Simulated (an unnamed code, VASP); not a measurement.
## Two plane-wave programs on WS2

```
W S
1.0
     3.12678    0.00000    0.00000
    -1.56339    2.70788    0.00000
     0.00000    0.00000   12.16270
W S
2 4
Cartesian
  0.0000 1.8053 3.0407
  1.5634 0.9026 9.1220
  0.0000 1.8053 7.5600
  1.5634 0.9026 1.4787
  0.0000 1.8053 10.6840
  1.5634 0.9026 4.6027
```

Alike in both runs: functional LDA; k mesh 12 × 12 × 2; occupations gaussian, width 0.02 eV; no spin polarisation.

The unnamed code relaxed the structure, and its values are those at the end. VASP's run is a single point on that final structure, the one shown.

```csv
,VASP,unnamed code
version,VASP 6.6.1,unnamed code
potentials or method,"VASP PAW LDA potentials, release 64 (W_sv, S)","scalar-relativistic, plane waves, PAW"
plane-wave cutoff (eV),520,420
valence electrons in the cell,52,52
```

```csv
,VASP,unnamed code,unnamed code less VASP
gap on the k mesh at the Fermi level (eV),0.85,0.84,-0.010
least direct gap on the mesh (eV),1.89,1.88,-0.012
pressure (GPa),0.4,0.0,-0.41
rms of the force components (eV/Å),0.023,0.001,-0.0227
```

LDA's correlation is that of Perdew and Zunger in VASP and of Perdew and Wang (1992) in the unnamed code.

Spin-orbit coupling is off throughout.

How long it took:

- unnamed code: 9.5 s of wall time on 4 threads of an Intel Xeon Platinum 8488C (Sapphire Rapids), started by `dft run input.yaml --threads 4 --pin off --max-ram 8192MiB --backend cpu --events-out ev --progress --plain --runs-dir out`.

Each run was timed once on a shared host, so it is rough. The unnamed code's time covers its whole relaxation, of 8 steps. The unnamed code was a development build. These times show the scale of the cost.
